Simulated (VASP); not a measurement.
BaTiO3, 5 atoms in the cell. It takes space group P4mm (No. 99, tetragonal). The conventional cell has a = 4.000 Å, b = 4.000 Å, c = 4.018 Å, α = 90.00°, β = 90.00°, γ = 90.00°. Ba (site symmetry 4mm) has 12 O at 2.79 to 2.88 Å and 8 Ti at 3.45 to 3.49 Å within 3.7 Å. Ti (site symmetry 4mm) has 6 O at 1.89 to 2.13 Å within 2.5 Å. O (site symmetry 4mm) has 2 Ti at 1.89 to 2.13 Å within 2.5 Å. Within 2.9 Å of O (site symmetry 2mm) lie 2 Ti at 2.00 Å and 4 Ba at 2.79 to 2.88 Å and 8 O at 2.83 to 2.84 Å. 

| Property | Result |
| --- | --- |
| Program | VASP 6.6.1 |
| Task | single point |
| Functional | PBE |
| Potentials or basis | VASP PAW PBE potentials, release 64 (Ba_sv, Ti_sv, O) |
| Cutoff | 600 eV |
| k mesh | 5 × 5 × 5 |
| Occupations | gaussian, width 0.01 eV |
| Spin | no spin polarisation |
| Dipole correction | no |
| Further INCAR settings | ALGO = Normal; EDIFF = 1e-06; NBANDS = 28 |

Potentials or basis: VASP PAW PBE potentials, release 64 (Ba_sv, Ti_sv, O).

Command:

```console
$ cat potpaw_PBE.64/Ba_sv/POTCAR potpaw_PBE.64/Ti_sv/POTCAR potpaw_PBE.64/O/POTCAR > POTCAR
$ mpirun -np 1 vasp_std > vasp.out
```

Hardware: 1 thread of Intel Xeon 8481C, with other jobs on the host.

Estimate the wall time of this run.

Wall time 32 s on 1 thread of Intel Xeon 8481C (shared host), peak memory 0.2 GiB. Counts: scf iterations 17, k points 18.
